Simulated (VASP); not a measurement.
# WSe2 in VASP: further runs

The runs below take WSe2 through single point, with PBEsol.

All numbers are computed with VASP 6.6.1; they aren't measurements. Logs are shortened: lines on timing, memory, paths and dates and some standing lists are left out, and cuts for length are marked.

## 1. The cell of the first run

The cell holds a slab with vacuum, 3 atoms: a = 3.318 Å, b = 3.318 Å, c = 16.658 Å, α = 90.00°, β = 90.00°, γ = 120.00°.

## 2. Single point, PBEsol (atoms displaced along a vibrational mode)

Input file INCAR:

```
PREC = Accurate ; ENCUT = 520
EDIFF = 1E-6 ; ISMEAR = 0
SIGMA = 0.05 ; LREAL = F
LASPH = T ; NELM = 60
ALGO = Normal ; ISIF = 2
LWAVE = F ; LCHARG = F
GGA = PS ; NBANDS = 20
```

Input file KPOINTS:

```
regular mesh
0
Gamma
  12 12 2
```

Input file POSCAR:

```
WSe2
1.0
    3.3179375931      0.0000000000      0.0000000000
   -1.6589687966      2.8734182438      0.0000000000
    0.0000000000      0.0000000000     16.6581424200
W Se
1 2
Direct
   -0.0089697437     -0.0179394873      0.0000000000
    0.3437738601      0.6875477201      0.0997865200
    0.3437738601      0.6875477201      0.9002134800
```

Potentials or basis: VASP PAW PBE potentials, release 64 (W_sv, Se).

Started as:

```bash
cat potpaw_PBE.64/W_sv/POTCAR potpaw_PBE.64/Se/POTCAR > POTCAR
mpirun -np 1 vasp_std > vasp.out
```

OUTCAR:

```text
PREC = Accurate
   ENCUT = 520
   EDIFF = 1E-6
   ISMEAR = 0
   LREAL = F
   LASPH = T
   NELM = 60
   ISIF = 2
   GGA = PS

 ion  position               nearest neighbor table
   1  0.991  0.982  0.000-   2 2.50   3 2.50   2 2.50   3 2.50   2 2.62   3 2.62
   2  0.344  0.688  0.100-   1 2.50   1 2.50   1 2.62
   3  0.344  0.688  0.900-   1 2.50   1 2.50   1 2.62

  LATTYP: Found a hexagonal cell.
 ALAT       =     3.3179375931
 C/A-ratio  =     5.0206316281

  Lattice vectors:

 A1 = (   3.3179375931,   0.0000000000,   0.0000000000)
 A2 = (  -1.6589687966,   2.8734182438,   0.0000000000)
 A3 = (   0.0000000000,   0.0000000000,  16.6581424200)

Analysis of symmetry for initial positions (statically):
=====================================================================
 Subroutine PRICEL returns:
 Original cell was already a primitive cell.

 Routine SETGRP: Setting up the symmetry group for a
 hexagonal supercell.

 Subroutine GETGRP returns: Found  4 space group operations
 (whereof  4 operations were pure point group operations)
 out of a pool of 24 trial point group operations.

The static configuration has the point symmetry C_2v.

Analysis of symmetry for dynamics (positions and initial velocities):
=====================================================================
 Subroutine PRICEL returns:
 Original cell was already a primitive cell.

 Routine SETGRP: Setting up the symmetry group for a
 hexagonal supercell.

 Subroutine GETGRP returns: Found  4 space group operations
 (whereof  4 operations were pure point group operations)
 out of a pool of 24 trial point group operations.

The dynamic configuration has the point symmetry C_2v.

 Subroutine INISYM returns: Found  4 space group operations
 (whereof  4 operations are pure point group operations),
 and found     1 'primitive' translations

----------------------------------------------------------------------------------------

                                     Primitive cell

  volume of cell :     158.8158

  direct lattice vectors                    reciprocal lattice vectors
     3.317937593  0.000000000  0.000000000     0.301392046  0.174008779  0.000000000
    -1.658968797  2.873418244  0.000000000     0.000000000  0.348017558  0.000000000
     0.000000000  0.000000000 16.658142420     0.000000000  0.000000000  0.060030703

  length of vectors
     3.317937593  3.317937593 16.658142420     0.348017558  0.348017558  0.060030703

  position of ions in fractional coordinates (direct lattice)
     0.991030256  0.982060513  0.000000000
     0.343773860  0.687547720  0.099786520
     0.343773860  0.687547720  0.900213480

  ion indices of the primitive-cell ions
   primitive index   ion index
                 1           1
                 2           2
                 3           3

----------------------------------------------------------------------------------------

 KPOINTS: regular mesh

Automatic generation of k-mesh.
 Grid dimensions read from file:
 generate k-points for:   12   12    2

 Generating k-lattice:

  Cartesian coordinates                     Fractional coordinates (reciprocal lattice)
     0.025116004  0.014500732  0.000000000     0.083333333  0.000000000  0.000000000
     0.000000000  0.029001463  0.000000000     0.000000000  0.083333333  0.000000000
     0.000000000  0.000000000  0.030015351     0.000000000  0.000000000  0.500000000

  Length of vectors
     0.029001463  0.029001463  0.030015351

  Shift w.r.t. Gamma in fractional coordinates (k-lattice)
     0.000000000  0.000000000  0.000000000

 Subroutine IBZKPT returns following result:
 ===========================================

 Found     86 irreducible k-points:

 Following reciprocal coordinates:
            Coordinates               Weight
  0.000000  0.000000  0.000000      1.000000
  0.083333  0.000000  0.000000      4.000000
  0.000000  0.083333  0.000000      2.000000
  0.166667  0.000000  0.000000      4.000000
  0.000000  0.166667  0.000000      2.000000
  0.250000  0.000000  0.000000      4.000000
[... 16 lines left out ...]
 -0.083333  0.416667  0.000000      4.000000
 -0.416667  0.333333  0.000000      4.000000
 [... further k-points ...]
   k-points           NKPTS =     86   k-points in BZ     NKDIM =     86   number of bands    NBANDS=     20
   number of dos      NEDOS =    301   number of ions     NIONS =      3
   total plane-waves  NPLWV =  98784
   dimension x,y,z NGX =    28 NGY =   28 NGZ =  126
   dimension x,y,z NGXF=    56 NGYF=   56 NGZF=  252
   ions per type =               1   2
   NGX,Y,Z   is equivalent  to a cutoff of  14.03, 14.03, 12.57 a.u.
   NGXF,Y,Z  is equivalent  to a cutoff of  28.06, 28.06, 25.15 a.u.
 SYSTEM =  unknown system
   PREC   = accura    normal or accurate (medium, high low for compatibility)
   ISTART =      0    job   : 0-new  1-cont  2-samecut
   ICHARG =      2    charge: 1-file 2-atom 10-const
   ISPIN  =      1    spin polarized calculation?
   LNONCOLLINEAR =      F non collinear calculations
   LSORBIT =      F    spin-orbit coupling
   LASPH  =      T    aspherical Exc in radial PAW
   ENCUT  =  520.0 eV  38.22 Ry    6.18 a.u.   6.17  6.17 30.97*2*pi/ulx,y,z
   NELM   =     60;   NELMIN=  2; NELMDL= -5     # of ELM steps
   EDIFF  = 0.1E-05   stopping-criterion for ELM
   LREAL  =      F    real-space projection
   EDIFFG = 0.1E-04   stopping-criterion for IOM
   NSW    =      0    number of steps for IOM
   IBRION =     -1    ionic relax: 0-MD 1-quasi-New 2-CG
   NFREE  =      0    steps in history (QN), initial steepest desc. (CG)
   ISIF   =      2    stress and relaxation
   ISYM   =      2    0-nonsym 1-usesym 2-fastsym
   POTIM  = 0.5000    time-step for ionic-motion
   TEBEG  =    0.0;   TEEND  =   0.0 temperature during run
   PSTRESS=    0.0 pullay stress
   NELECT =      26.0000    total number of electrons
   NUPDOWN=      -1.0000    fix difference up-down
   EMIN   =  10.00;   EMAX   =-10.00  energy-range for DOS
   EFERMI =   0.00;   METHOD = LEGACY
   ISMEAR =     0;   SIGMA  =   0.05  broadening in eV -4-tet -1-fermi 0-gaus
   EFERMI_NEDOS =   21; number of points for ismear=-14 and -15
   IALGO  =     38    algorithm
   IMIX   =      4    mixing-type and parameters
     AMIX     =   0.40;   BMIX     =  1.00
     AMIX_MAG =   1.60;   BMIX_MAG =  1.00
  volume/ion in A,a.u.               =      52.94       357.25
  Fermi-wavevector in a.u.,A,eV,Ry     =   0.895574  1.692389 10.912587  0.802053
  Thomas-Fermi vector in A             =   2.017923
   LORBIT       =      0    0 simple, 1 ext, 2 COOP (PROOUT), +10 PAW based schemes
   GGA     = PS    functional components
   LHFCALC =     F    Hartree Fock is set to
   AEXX    =    0.0000 exact exchange contribution
   IVDW    =     0    specifies the selected vdW correction
   LEPSILON=     F    determine dielectric tensor
   LRPA    =     F    only Hartree local field effects (RPA)
 non-spin polarized calculation
 Gauss-broadening in eV      SIGMA  =   0.05
  energy-cutoff  :      520.00
  volume of cell :      158.82
 maximum number of plane-waves:      4302
 NGX is ok and might be reduce to    28

 number of electron      25.9999998 magnetization

 Free energy of the ion-electron system (eV)
  ---------------------------------------------------
  ext. energy  EPLUGINS =         0.00000000
  ---------------------------------------------------
  free energy    TOTEN  =       -23.10759589 eV

  energy without entropy =      -23.10759589  energy(sigma->0) =      -23.10759589

 E-fermi :  -0.5326     XC(G=0):  -4.7783

 val. band max:       -0.9516353062   @ k =   0.3333   0.3333   0.0000
 cond. band min:       0.5524658587   @ k =   0.3333   0.3333   0.5000
 fundamental gap:      1.5041011650
 Fermi energy:        -0.5326499393

 k-point     1 :       0.0000    0.0000    0.0000
  band No.  band energies     occupation
      1     -74.9681      2.00000
      2     -39.2059      2.00000
      3     -39.1075      2.00000
      4     -39.0794      2.00000
      5     -15.7175      2.00000
      6     -14.4182      2.00000
[... 12 lines left out ...]
     19       4.1027      0.00000
     20       4.2981      0.00000

 k-point     2 :       0.0833    0.0000    0.0000
  band No.  band energies     occupation
      1     -74.9675      2.00000
      2     -39.2031      2.00000
      3     -39.1203      2.00000
      4     -39.0848      2.00000
      5     -15.6137      2.00000
      6     -14.3708      2.00000
[... 12 lines left out ...]
     19       4.2460      0.00000
     20       4.6268      0.00000

 k-point     3 :       0.0000    0.0833    0.0000
  band No.  band energies     occupation
      1     -74.9675      2.00000
      2     -39.2033      2.00000
      3     -39.1109      2.00000
      4     -39.0936      2.00000
      5     -15.6189      2.00000
      6     -14.3643      2.00000
[... 12 lines left out ...]
     19       4.2353      0.00000
     20       4.6382      0.00000

 k-point     4 :       0.1667    0.0000    0.0000
  band No.  band energies     occupation
      1     -74.9658      2.00000
      2     -39.1953      2.00000
      3     -39.1582      2.00000
      4     -39.0963      2.00000
      5     -15.3161      2.00000
      6     -14.2358      2.00000
[... 12 lines left out ...]
     19       4.6350      0.00000
     20       5.3075      0.00000

 k-point     5 :       0.0000    0.1667    0.0000
  band No.  band energies     occupation
      1     -74.9658      2.00000
      2     -39.1961      2.00000
      3     -39.1323      2.00000
      4     -39.1201      2.00000
      5     -15.3368      2.00000
      6     -14.2099      2.00000
[... 12 lines left out ...]
     19       4.6076      0.00000
     20       5.3059      0.00000
[... 353 lines left out ...]
      6     -13.9109      2.00000
[... 12 lines left out ...]
     19       5.6821      0.00000
     20       5.8916      0.00000

 k-point    22 :       0.3333    0.0833    0.0000
  band No.  band energies     occupation
      1     -74.9601      2.00000
      2     -39.2812      2.00000
      3     -39.1690      2.00000
      4     -39.1389      2.00000
      5     -14.0788      2.00000
      6     -13.6771      2.00000
[... 12 lines left out ...]
     19       5.8500      0.00000
     20       6.2905      0.00000

 k-point    23 :      -0.0833    0.4167    0.0000
  band No.  band energies     occupation
      1     -74.9602      2.00000
      2     -39.2561      2.00000
      3     -39.1713      2.00000
      4     -39.1582      2.00000
      5     -14.1636      2.00000
      6     -13.5812      2.00000
[... 12 lines left out ...]
     19       5.8191      0.00000
     20       6.2174      0.00000

 k-point    24 :      -0.4167    0.3333    0.0000
  band No.  band energies     occupation
      1     -74.9600      2.00000
      2     -39.2877      2.00000
      3     -39.1684      2.00000
      4     -39.1339      2.00000
      5     -14.0592      2.00000
      6     -13.7034      2.00000
[... 12 lines left out ...]
     19       5.8741      0.00000
     20       6.2239      0.00000

 [... further k-points ...]

------------------------ aborting loop because EDIFF is reached ----------------------------------------

  FORCE on cell =-STRESS in cart. coord.  units (eV):
  Direction    XX          YY          ZZ          XY          YZ          ZX
  --------------------------------------------------------------------------------------
  -------------------------------------------------------------------------------------
  Total       -0.3119382     -1.9292968      0.1734856      0.0000000      0.0000000      0.0000000
  in kB       -3.1469184    -19.4632782      1.7501703      0.0000000      0.0000000      0.0000000
  external PRESSURE =      -6.9533421 kB  Pullay stress =       0.0000000 kB

 VOLUME and BASIS-vectors are now :
 -----------------------------------------------------------------------------
  energy-cutoff  :      520.00
  volume of cell :      158.82
      direct lattice vectors                 reciprocal lattice vectors
     3.317937593  0.000000000  0.000000000     0.301392046  0.174008779  0.000000000
    -1.658968797  2.873418244  0.000000000     0.000000000  0.348017558  0.000000000
     0.000000000  0.000000000 16.658142420     0.000000000  0.000000000  0.060030703

 POSITION                                       TOTAL-FORCE (eV/Angst)
 -----------------------------------------------------------------------------------
      1.65897      2.82187      0.00000        -0.000000      1.964130      0.000000
      0.00000      1.97561      1.66226         0.000000     -0.982065      0.055784
      0.00000      1.97561     14.99588         0.000000     -0.982065     -0.055784
 -----------------------------------------------------------------------------------
    total drift:                                0.000000      0.000016      0.000000

  FREE ENERGIE OF THE ION-ELECTRON SYSTEM (eV)
  ---------------------------------------------------
  free  energy   TOTEN  =       -23.1075958894 eV

  energy  without entropy=      -23.1075958894  energy(sigma->0) =      -23.10759589
```

It took 13 min on 1 thread of AMD EPYC 7R13, shared host; peak memory 0.48 GiB.

Results:

- Free energy: -23.1076 eV
- Largest force: 1.964 eV/Å
- Band gap on the k mesh: 1.50 eV

Forces on the atoms (eV/Å):
```
W    0.000  1.964  0.000
Se   0.000 -0.982  0.056
Se   0.000 -0.982 -0.056
```

Levels at points of the mesh, in eV from the valence-band top:
```tsv
k point	band 11	band 12	band 13	band 14	band 15	band 16
(0.00, 0.00, 0.00)	-1.73	-0.80	-0.29	2.37	2.86	3.20
(0.50, 0.00, 0.00)	-2.16	-1.37	-0.64	2.27	2.73	3.55
(0.00, 0.50, 0.00)	-1.87	-1.03	-0.81	2.40	2.72	3.37
(0.00, 0.00, 0.50)	-1.73	-0.80	-0.29	2.37	2.86	3.20
(0.50, 0.00, 0.50)	-2.16	-1.37	-0.64	2.27	2.73	3.55
(0.00, 0.50, 0.50)	-1.87	-1.03	-0.81	2.40	2.72	3.37
```

Caveat: the cell differs from its parent crystal (atoms displaced along a vibrational mode); there is no dipole correction, which matters where the two faces differ; the PAW data sets were made with another functional, which shifts forces and pressure a little; spin-orbit coupling is left out, which moves the levels of the heavy elements.

## 3. Single point, PBEsol (atoms displaced along a vibrational mode)

Input file INCAR:

```
  PREC = Accurate
  ENCUT = 520
  EDIFF = 1E-6
  ISMEAR = 0
  SIGMA = 0.05
  LREAL = False
  LASPH = True
  NELM = 100
  ALGO = Normal
  ISIF = 2
  LWAVE = False
  LCHARG = True
  GGA = PS
  LELF = True
  LVHAR = True
  NBANDS = 20
```

Input file KPOINTS:

```
Automatic mesh
0
Gamma
  12 12 2
```

Input file POSCAR:

```
WSe2
1.0
    3.3179375931      0.0000000000      0.0000000000
   -1.6589687966      2.8734182438      0.0000000000
    0.0000000000      0.0000000000     16.6581424200
W Se
1 2
Direct
    0.0044848718      0.0089697437      0.0000000000
    0.3281130700      0.6562261399      0.0997865200
    0.3281130700      0.6562261399      0.9002134800
```

Potentials or basis: VASP PAW PBE potentials, release 64 (W_sv, Se).

Started as:

```bash
cat potpaw_PBE.64/W_sv/POTCAR potpaw_PBE.64/Se/POTCAR > POTCAR
mpirun -np 1 vasp_std > vasp.out
```

Run time: 12 min. Hardware: 1 thread of AMD EPYC 7R13, shared host; peak memory 0.48 GiB.

It converged, with:

```yaml
Free_energy: -23.1900 eV
Largest_force: 1.036 eV/Å
Band_gap_on_the_k_mesh: 1.51 eV
```

Forces on the atoms (eV/Å):
```
W    0.000 -1.036  0.000
Se   0.000  0.518 -0.038
Se   0.000  0.518  0.038
```

Levels at points of the mesh, in eV from the valence-band top:
```
           k point  band 11  band 12  band 13  band 14  band 15  band 16
(0.00, 0.00, 0.00)    -1.48    -1.05    -0.27     2.66     2.99     3.20
(0.50, 0.00, 0.00)    -2.01    -1.13    -0.77     2.36     2.74     3.56
(0.00, 0.50, 0.00)    -2.17    -1.07    -0.93     2.30     2.73     3.88
(0.00, 0.00, 0.50)    -1.48    -1.05    -0.27     2.66     2.99     3.20
(0.50, 0.00, 0.50)    -2.01    -1.13    -0.77     2.36     2.74     3.56
(0.00, 0.50, 0.50)    -2.17    -1.07    -0.93     2.30     2.73     3.88
```

Caveat: the cell differs from its parent crystal (atoms displaced along a vibrational mode); there is no dipole correction, which matters where the two faces differ; the PAW data sets were made with another functional, which shifts forces and pressure a little; spin-orbit coupling is left out, which moves the levels of the heavy elements.
